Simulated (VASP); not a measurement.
# TiSi10N16 (a cell with a defect) in VASP: further runs

Aim: see how the results for TiSi10N16 (a cell with a defect) move with the level of theory and the settings. Levels: PBE0, PBE. Tasks: single point.

Program: VASP 6.6.1. These are calculated values, not measurements. Logs are shortened: lines on timing, memory, paths and dates and some standing lists are left out, and cuts for length are marked.

## (1) The cell of the first run

The cell holds a defect, 27 atoms: a = 7.663 Å, b = 7.663 Å, c = 5.852 Å, α = 90.00°, β = 90.00°, γ = 120.00°.

## (2) Single point, PBE0

File POSCAR:

```
TiSi10N16
1.0
    7.6633883300      0.0000000000      0.0000000000
   -3.8316941700      6.6366889800      0.0000000000
    0.0000000000      0.0000000000      5.8522780000
Si Ti N
10 1 16
Direct
    0.2289987200      0.8188956800      0.3688876300
    0.8187006500      0.5903281700      0.1266850500
    0.1769244600      0.3993053300      0.3742046400
    0.5926081800      0.7733544800      0.3762110600
    0.7650132300      0.1888803400      0.1266834700
    0.2290039400      0.8189057900      0.8844860400
    0.8287532400      0.5997800900      0.6266885900
    0.1769254300      0.3993054200      0.8791560600
    0.5926081600      0.7733507300      0.8771595200
    0.7755489600      0.1850580800      0.6266867000
    0.3944077900      0.2255161800      0.6266599800
    0.3342484100      0.6596638600      0.3814155800
    0.6806704900      0.3458191800      0.1266768100
    0.9636425400      0.6820283800      0.3764887900
    0.3004971000      0.9357524400      0.1266906300
    0.6766441700      0.7180497500      0.1266884100
    0.3134102800      0.2880357500      0.3738005300
    0.0301503700      0.3351317800      0.1266811700
    0.7085510400      0.0374395100      0.3783691500
    0.3342495500      0.6596673300      0.8719533600
    0.6885623800      0.3466946100      0.6266834000
    0.9636465600      0.6820385300      0.8768843800
    0.2927471300      0.9359119800      0.6266832500
    0.6743349900      0.7117798500      0.6266830200
    0.3134022900      0.2880239600      0.8795267100
    0.0324572200      0.3408860200      0.6266817500
    0.7085566200      0.0374364500      0.8750009600
```

File INCAR.step1:

```
PREC = Accurate
ENCUT = 520
EDIFF = 1E-5
ISMEAR = -1
SIGMA = 0.01
LREAL = F
LASPH = T
NELM = 120
ALGO = Normal
ISIF = 2
LWAVE = T
LCHARG = F
GGA = PE
NELECT = 136.0
NBANDS = 85
GGA_COMPAT = F
```

File INCAR.step2:

```
PREC = Accurate
ENCUT = 520
EDIFF = 1E-6
ISMEAR = -1
SIGMA = 0.01
LREAL = F
LASPH = T
NELM = 120
ALGO = Normal
ISIF = 2
LWAVE = F
LCHARG = F
GGA = PE
LHFCALC = T
AEXX = 0.25
PRECFOCK = Fast
ISTART = 1
NELECT = 136.0
NBANDS = 85
GGA_COMPAT = F
```

File KPOINTS:

```
regular mesh
0
Gamma
  1 1 1
```

Potentials or basis: VASP PAW PBE potentials, release 64 (Si, Ti_sv, N).

Command:

```sh
$ cat potpaw_PBE.64/Si/POTCAR potpaw_PBE.64/Ti_sv/POTCAR potpaw_PBE.64/N/POTCAR > POTCAR
$ cp INCAR.step1 INCAR
$ mpirun -np 1 vasp_gam > vasp.out
$ cp INCAR.step2 INCAR
$ mpirun -np 1 vasp_gam > vasp.out
```

OUTCAR:

```text
PREC = Accurate
   ENCUT = 520
   EDIFF = 1E-6
   ISMEAR = -1
   LREAL = F
   LASPH = T
   NELM = 120
   ISIF = 2
   GGA = PE
   LHFCALC = T
   AEXX = 0.25
   PRECFOCK = Fast
   ISTART = 1
   NELECT = 136.0

 ion  position               nearest neighbor table
   1  0.229  0.819  0.369-  15 1.62  23 1.70  14 1.76  12 1.77   6 2.83   4 2.98   6 3.02   3 3.04
                             7 3.06   2 3.08
   2  0.819  0.590  0.127-  13 1.63  14 1.76  22 1.76  16 1.79   5 2.89   7 2.93   7 2.93   1 3.08
                             6 3.08   9 3.09   4 3.09
   3  0.177  0.399  0.374-  17 1.65  12 1.74  18 1.75  26 1.76   8 2.90   8 2.96  11 2.99   1 3.04
                             4 3.04  10 3.05   5 3.09
   4  0.593  0.773  0.376-  12 1.72  16 1.73  24 1.75  19 1.76   9 2.92   9 2.93   1 2.98   3 3.04
                             2 3.09   7 3.10  10 3.11   5 3.13
   5  0.765  0.189  0.127-  13 1.63  18 1.76  19 1.79  27 1.79   2 2.89  10 2.93  10 2.93   3 3.09
                             8 3.09   4 3.13   9 3.13
   6  0.229  0.819  0.884-  15 1.62  23 1.70  22 1.76  20 1.77   1 2.83   9 2.98   1 3.02   8 3.04
                             7 3.06   2 3.08
   7  0.829  0.600  0.627-  21 1.68  22 1.72  14 1.72  24 1.78   2 2.93   2 2.93  10 3.00   1 3.06
                             6 3.06   9 3.10   4 3.10
   8  0.177  0.399  0.879-  25 1.65  20 1.74  18 1.75  26 1.76   3 2.90   3 2.96  11 2.99   6 3.04
                             9 3.04  10 3.05   5 3.09
   9  0.593  0.773  0.877-  20 1.72  16 1.73  24 1.75  27 1.76   4 2.92   4 2.93   6 2.98   8 3.04
                             2 3.09   7 3.10  10 3.11   5 3.13
  10  0.776  0.185  0.627-  21 1.67  26 1.72  27 1.75  19 1.75   5 2.93   5 2.93   7 3.00   8 3.05
                             3 3.05   4 3.11   9 3.11
  11  0.394  0.226  0.627-  17 1.76  25 1.76  23 1.95  21 1.96   3 2.99   8 2.99
  12  0.334  0.660  0.381-   4 1.72   3 1.74   1 1.77
  13  0.681  0.346  0.127-   5 1.63   2 1.63
  14  0.964  0.682  0.376-   7 1.72   2 1.76   1 1.76
  15  0.300  0.936  0.127-   1 1.62   6 1.62
  16  0.677  0.718  0.127-   4 1.73   9 1.73   2 1.79
  17  0.313  0.288  0.374-   3 1.65  11 1.76
  18  0.030  0.335  0.127-   3 1.75   8 1.75   5 1.76
  19  0.709  0.037  0.378-  10 1.75   4 1.76   5 1.79
  20  0.334  0.660  0.872-   9 1.72   8 1.74   6 1.77
  21  0.689  0.347  0.627-  10 1.67   7 1.68  11 1.96
  22  0.964  0.682  0.877-   7 1.72   2 1.76   6 1.76
  23  0.293  0.936  0.627-   1 1.70   6 1.70  11 1.95
  24  0.674  0.712  0.627-   4 1.75   9 1.75   7 1.78
  25  0.313  0.288  0.880-   8 1.65  11 1.76
  26  0.032  0.341  0.627-  10 1.72   8 1.76   3 1.76
  27  0.709  0.037  0.875-  10 1.75   9 1.76   5 1.79

  LATTYP: Found a hexagonal cell.
 ALAT       =     7.6633883300
 C/A-ratio  =     0.7636671597

  Lattice vectors:

 A1 = (   7.6633883300,   0.0000000000,   0.0000000000)
 A2 = (  -3.8316941700,   6.6366889800,   0.0000000000)
 A3 = (   0.0000000000,   0.0000000000,   5.8522780000)

Analysis of symmetry for initial positions (statically):
=====================================================================
 Subroutine PRICEL returns:
 Original cell was already a primitive cell.

 Routine SETGRP: Setting up the symmetry group for a
 hexagonal supercell.

 Subroutine GETGRP returns: Found  1 space group operations
 (whereof  1 operations were pure point group operations)
 out of a pool of 24 trial point group operations.

The static configuration has the point symmetry C_1 .

Analysis of symmetry for dynamics (positions and initial velocities):
=====================================================================
 Subroutine PRICEL returns:
 Original cell was already a primitive cell.

 Routine SETGRP: Setting up the symmetry group for a
 hexagonal supercell.

 Subroutine GETGRP returns: Found  1 space group operations
 (whereof  1 operations were pure point group operations)
 out of a pool of 24 trial point group operations.

The dynamic configuration has the point symmetry C_1 .

 Subroutine INISYM returns: Found  1 space group operations
 (whereof  1 operations are pure point group operations),
 and found     1 'primitive' translations

----------------------------------------------------------------------------------------

                                     Primitive cell

  volume of cell :     297.6441

  direct lattice vectors                    reciprocal lattice vectors
     7.663388330  0.000000000  0.000000000     0.130490582  0.075338772  0.000000000
    -3.831694170  6.636688980  0.000000000     0.000000000  0.150677545  0.000000000
     0.000000000  0.000000000  5.852278000     0.000000000  0.000000000  0.170873632

  length of vectors
     7.663388330  7.663388339  5.852278000     0.150677545  0.150677545  0.170873632

  position of ions in fractional coordinates (direct lattice)
     0.228998720  0.818895680  0.368887630
     0.818700650  0.590328170  0.126685050
     0.176924460  0.399305330  0.374204640
     0.592608180  0.773354480  0.376211060
     0.765013230  0.188880340  0.126683470
     0.229003940  0.818905790  0.884486040
[... 19 lines left out ...]
     0.032457220  0.340886020  0.626681750
     0.708556620  0.037436450  0.875000960

  ion indices of the primitive-cell ions
   primitive index   ion index
                 1           1
                 2           2
                 3           3
                 4           4
                 5           5
                 6           6
[... 19 lines left out ...]
                26          26
                27          27

----------------------------------------------------------------------------------------

 KPOINTS: regular mesh

Automatic generation of k-mesh.
 Grid dimensions read from file:
 generate k-points for:    1    1    1

 Generating k-lattice:

  Cartesian coordinates                     Fractional coordinates (reciprocal lattice)
     0.130490582  0.075338772  0.000000000     1.000000000  0.000000000  0.000000000
     0.000000000  0.150677545  0.000000000     0.000000000  1.000000000  0.000000000
     0.000000000  0.000000000  0.170873632     0.000000000  0.000000000  1.000000000

  Length of vectors
     0.150677545  0.150677545  0.170873632

  Shift w.r.t. Gamma in fractional coordinates (k-lattice)
     0.000000000  0.000000000  0.000000000

 Subroutine IBZKPT returns following result:
 ===========================================

 Found      1 irreducible k-points:

 Following reciprocal coordinates:
            Coordinates               Weight
  0.000000  0.000000  0.000000      1.000000
   k-points           NKPTS =      1   k-points in BZ     NKDIM =      1   number of bands    NBANDS=     85
   number of dos      NEDOS =    301   number of ions     NIONS =     27
   total plane-waves  NPLWV = 172800
   dimension x,y,z NGX =    60 NGY =   60 NGZ =   48
   dimension x,y,z NGXF=   120 NGYF=  120 NGZF=   96
   ions per type =              10   1  16
   NGX,Y,Z   is equivalent  to a cutoff of  13.02, 13.02, 13.64 a.u.
   NGXF,Y,Z  is equivalent  to a cutoff of  26.03, 26.03, 27.27 a.u.
 SYSTEM =  unknown system
   PREC   = accura    normal or accurate (medium, high low for compatibility)
   ISTART =      1    job   : 0-new  1-cont  2-samecut
   ICHARG =      0    charge: 1-file 2-atom 10-const
   ISPIN  =      1    spin polarized calculation?
   LNONCOLLINEAR =      F non collinear calculations
   LSORBIT =      F    spin-orbit coupling
   LASPH  =      T    aspherical Exc in radial PAW
   ENCUT  =  520.0 eV  38.22 Ry    6.18 a.u.  14.25 14.25 10.88*2*pi/ulx,y,z
   NELM   =    120;   NELMIN=  2; NELMDL=  0     # of ELM steps
   EDIFF  = 0.1E-05   stopping-criterion for ELM
   LREAL  =      F    real-space projection
   EDIFFG = 0.1E-04   stopping-criterion for IOM
   NSW    =      0    number of steps for IOM
   IBRION =     -1    ionic relax: 0-MD 1-quasi-New 2-CG
   NFREE  =      0    steps in history (QN), initial steepest desc. (CG)
   ISIF   =      2    stress and relaxation
   ISYM   =      3    0-nonsym 1-usesym 2-fastsym
   POTIM  = 0.5000    time-step for ionic-motion
   TEBEG  =    0.0;   TEEND  =   0.0 temperature during run
   PSTRESS=    0.0 pullay stress
   NELECT =     136.0000    total number of electrons
   NUPDOWN=      -1.0000    fix difference up-down
   EMIN   =  10.00;   EMAX   =-10.00  energy-range for DOS
   EFERMI =   0.00;   METHOD = LEGACY
   ISMEAR =    -1;   SIGMA  =   0.01  broadening in eV -4-tet -1-fermi 0-gaus
   EFERMI_NEDOS =   21; number of points for ismear=-14 and -15
   IALGO  =     38    algorithm
   IMIX   =      1    mixing-type and parameters
     AMIX     =   0.40;   BMIX     =  1.00
     AMIX_MAG =   1.60;   BMIX_MAG =  1.00
  volume/ion in A,a.u.               =      11.02        74.39
  Fermi-wavevector in a.u.,A,eV,Ry     =   1.260923  2.382800 21.632283  1.589928
  Thomas-Fermi vector in A             =   2.394409
   LORBIT       =      0    0 simple, 1 ext, 2 COOP (PROOUT), +10 PAW based schemes
   GGA     = PE    functional components
   LHFCALC =     T    Hartree Fock is set to
   PRECFOCK=fast      Normal, Fast or Accurate (Low or Medium for compatibility)
   ENCUT4O =  -1.0   cutoff for four orbital integrals eV
   NKREDX  =     1    reduce k-point grid by
   NKREDY  =     1    reduce k-point grid by
   NKREDZ  =     1    reduce k-point grid by
   AEXX    =    0.2500 exact exchange contribution
   HFSCREEN=    0.0000 screening length (either q_TF or 0.3 A-1)
   HFSCREENC=   0.0000 screening length for correlation (either q_TF or 0.3 A-1)
   ENCUTFOCK=  -1.0 apply spherical cutoff to Coloumb kernel
   IVDW    =     0    specifies the selected vdW correction
   LEPSILON=     F    determine dielectric tensor
   LRPA    =     F    only Hartree local field effects (RPA)
 non-spin polarized calculation
  energy-cutoff  :      520.00
  volume of cell :      297.64
 maximum number of plane-waves:      3980
 NGX is ok and might be reduce to    60
  NGX = 30; NGY = 30; NGZ = 24

 number of electron     135.9999994 magnetization

 Free energy of the ion-electron system (eV)
  ---------------------------------------------------
  ext. energy  EPLUGINS =         0.00000000
  ---------------------------------------------------
  free energy    TOTEN  =      -249.75874367 eV

  energy without entropy =     -249.75874367  energy(sigma->0) =     -249.75874367

 E-fermi :   5.2774     XC(G=0):  -8.4378

 val. band max:        4.9653218045   @ k =   0.0000   0.0000   0.0000
 cond. band min:      10.5791610899   @ k =   0.0000   0.0000   0.0000
 fundamental gap:      5.6138392854
 Fermi energy:         5.2773842879

 k-point     1 :       0.0000    0.0000    0.0000
  band No.  band energies     occupation
      1     -54.3794      2.00000
      2     -29.2358      2.00000
      3     -29.1766      2.00000
      4     -29.1634      2.00000
      5     -15.3680      2.00000
      6     -13.9780      2.00000
[... 72 lines left out ...]
     79      12.6921      0.00000
     80      12.7704      0.00000
 [bands above 80 left out]

------------------------ aborting loop because EDIFF is reached ----------------------------------------

  FORCE on cell =-STRESS in cart. coord.  units (eV):
  Direction    XX          YY          ZZ          XY          YZ          ZX
  --------------------------------------------------------------------------------------
  -------------------------------------------------------------------------------------
  Total       45.1277186     34.9593804     55.6364549     -2.3677663      0.0000853      0.0013106
  in kB      242.9163315    188.1815591    299.4834205    -12.7453620      0.0004591      0.0070547
  external PRESSURE =     243.5271037 kB  Pullay stress =       0.0000000 kB

 VOLUME and BASIS-vectors are now :
 -----------------------------------------------------------------------------
  energy-cutoff  :      520.00
  volume of cell :      297.64
      direct lattice vectors                 reciprocal lattice vectors
     7.663388330  0.000000000  0.000000000     0.130490582  0.075338772  0.000000000
    -3.831694170  6.636688980  0.000000000     0.000000000  0.150677545  0.000000000
     0.000000000  0.000000000  5.852278000     0.000000000  0.000000000  0.170873632

 POSITION                                       TOTAL-FORCE (eV/Angst)
 -----------------------------------------------------------------------------------
     -1.38285      5.43476      2.15883         0.034267      0.055398     -0.063018
      4.01206      3.91782      0.74140        -0.030160     -0.091116      0.000445
     -0.17418      2.65007      2.18995         0.132342     -0.035270      0.015792
      1.57813      5.13251      2.20169         0.004746     -0.001442     -0.009663
      5.13886      1.25354      0.74139        -0.049885      0.119524      0.000279
     -1.38285      5.43482      5.17626         0.034189      0.055238      0.063703
[... 19 lines left out ...]
     -1.05744      2.26235      3.66752        -0.009082     -0.057495     -0.000444
      5.28650      0.24845      5.12075        -0.033291      0.041431     -0.029014
 -----------------------------------------------------------------------------------
    total drift:                               -0.002884     -0.001243     -0.008093

  FREE ENERGIE OF THE ION-ELECTRON SYSTEM (eV)
  ---------------------------------------------------
  free  energy   TOTEN  =      -249.7587436656 eV

  energy  without entropy=     -249.7587436656  energy(sigma->0) =     -249.75874367
```

Run time: 3.1 min. Hardware: 1 thread of Intel Xeon 8481C, shared host; peak memory 0.48 GiB.

Results:

* Free energy: -249.7587 eV
* Largest force: 0.468 eV/Å

Forces in eV/Å, atoms in the order of the input:
```
Si   0.034  0.055 -0.063
Si  -0.030 -0.091  0.000
Si   0.132 -0.035  0.016
Si   0.005 -0.001 -0.010
Si  -0.050  0.120  0.000
Si   0.034  0.055  0.064
Si  -0.005 -0.026  0.000
Si   0.133 -0.035 -0.015
Si   0.005 -0.001  0.010
Si   0.030  0.082  0.000
Ti  -0.325  0.124  0.001
N    0.007  0.009 -0.028
N    0.433  0.161  0.000
N    0.005 -0.092  0.035
N   -0.029 -0.467 -0.001
N   -0.076 -0.002 -0.001
N   -0.149  0.107  0.422
N    0.053  0.022  0.000
N   -0.033  0.041  0.029
N    0.007  0.008  0.028
N    0.095  0.038  0.000
N    0.005 -0.092 -0.036
N   -0.039 -0.081  0.000
N   -0.049  0.012  0.000
N   -0.149  0.107 -0.423
N   -0.009 -0.057  0.000
N   -0.033  0.041 -0.029
```

Caveat: the k points lie up to 1.07 Å⁻¹ apart, too coarse for converged energies, forces and pressures; the cell carries a net charge on a neutralising background, which shifts energy and pressure; the cell is charged against a uniform background, so pressure and absolute levels hang on convention; the PAW data sets were made with another functional, which shifts forces and pressure a little.

(Continued in part 2 of 2.)
